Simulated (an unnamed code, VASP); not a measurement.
**Two plane-wave programs on Si2Mo**

```xyz
9
Lattice="4.5855 0.0000 0.0000 -2.2927 3.9711 0.0000 0.0000 0.0000 6.5798" Properties=species:S:1:pos:R:3 pbc="T T T"
Si   -1.1656    3.3204    5.4831
Si    1.1272    0.6508    1.0966
Si    2.2927    2.6696    3.2899
Si    3.4583    0.6508    5.4831
Si    1.1656    3.3204    1.0966
Si    0.0000    1.3015    3.2899
Mo    2.2927    0.0000    3.2899
Mo   -1.1464    1.9856    1.0966
Mo    1.1464    1.9856    5.4831
```

Alike in both runs: task relaxation of cell and atoms; functional PBE; k mesh 9 × 9 × 6; occupations gaussian, width 0.01 eV; no spin polarisation.

|  | VASP | unnamed code |
| --- | --- | --- |
| version | VASP 6.6.1 | unnamed code |
| potentials or method | VASP PAW PBE potentials, release 64 (Si, Mo_sv) | scalar-relativistic, plane waves, PAW |
| plane-wave cutoff (eV) | 600 | 420 |
| valence electrons in the cell | 66 | 66 |

|  | VASP | unnamed code | unnamed code less VASP |
| --- | --- | --- | --- |
| gap on the k mesh at the Fermi level, each at its own relaxed structure (eV) | 0.18 | 0.19 | +0.003 |
| relaxed volume (Å³/atom) | 13.54 | 13.54 | -0.006 |
| relaxed length of the cell vector where the two differ most in proportion (Å) | 4.614 | 4.613 | -0.0009 |

How long it took:

- unnamed code: 36 s of wall time on 4 threads of an Intel Xeon Platinum 8259CL (Skylake/Cascade Lake), started by `dft run input.yaml --threads 4 --pin off --max-ram 10240MiB --backend cpu --events-out ev --progress --plain --runs-dir out`.

Each run was timed once on a host shared with other jobs, which can slow it. The unnamed code's time covers its whole relaxation, of 5 steps. The unnamed code was a development build. These times show the scale of the cost.
